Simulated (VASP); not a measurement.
The system is KAs2.

```
CELL_PARAMETERS angstrom
3.77080 0.00000 0.00000
0.00000 3.77080 0.00000
0.00000 0.00000 4.44372
ATOMIC_POSITIONS crystal
K 0.00000 0.00000 0.50000
As 0.00000 0.50000 0.00000
As 0.50000 0.00000 0.00000
```

```yaml
Program: VASP 6.6.1
Task: relaxation of cell and atoms
Functional: PBE
Potentials_or_basis: VASP PAW PBE potentials, release 64 (K_sv, As)
Cutoff: 600 eV
k_mesh: 4 × 4 × 4
Occupations: gaussian, width 0.1 eV
Spin: no spin polarisation
```

At the start: pressure 18.0 GPa; volume 21.06 Å³/atom.

**Question.** Where does the relaxation end?

**Answer.** Over 7 steps the energy falls by 520.5 meV/atom and the volume is 28.16 Å³/atom (+33.7 %); space group P4/mmm (No. 123, to 0.1 Å) before and after.

The path:
| step | energy change (eV) | largest force (eV/Å) | pressure (GPa) | volume (Å³) |
| --- | --- | --- | --- | --- |
| 1 | 0.0000 | 0.0000 | 17.98 | 63.18 |
| 2 | -1.3619 | 0.0000 | -1.87 | 86.91 |
| 3 | -1.3603 | 0.0000 | -2.40 | 88.59 |
| 4 | -1.5521 | 0.0000 | -0.89 | 85.89 |
| 5 | -1.5606 | 0.0000 | -0.36 | 85.23 |
| 6 | -1.5606 | 0.0000 | -0.30 | 85.16 |
| 7 | -1.5616 | 0.0000 | -0.03 | 84.48 |

Final structure:
```cif
data_structure
_symmetry_space_group_name_H-M 'P 1'
_symmetry_Int_Tables_number 1
_cell_length_a 3.8425
_cell_length_b 3.8425
_cell_length_c 5.7219
_cell_angle_alpha 90.000
_cell_angle_beta 90.000
_cell_angle_gamma 90.000
_cell_volume 84.48
loop_
_atom_site_label
_atom_site_type_symbol
_atom_site_fract_x
_atom_site_fract_y
_atom_site_fract_z
_atom_site_occupancy
K1 K 0.00000 0.00000 0.50000 1
As1 As 0.00000 0.50000 0.00000 1
As2 As 0.50000 0.00000 0.00000 1
```

Caveat: the k points lie up to 0.41 Å⁻¹ apart in the final cell, too coarse for converged energies and pressures of a metal; the volume moved by over 15 % at a fixed basis, so the end points are rough; an odd number of electrons without spin polarisation forces a metal; a magnetic or distorted state may lie lower.

Run time: the PBE cell relaxation behind this (3 atoms in its input) took 49 s on one MPI rank of Intel Xeon 6975P-C (Granite Rapids). Command: `mpirun -np 1 vasp_std > vasp.out`. The host was shared, so the time is rough.
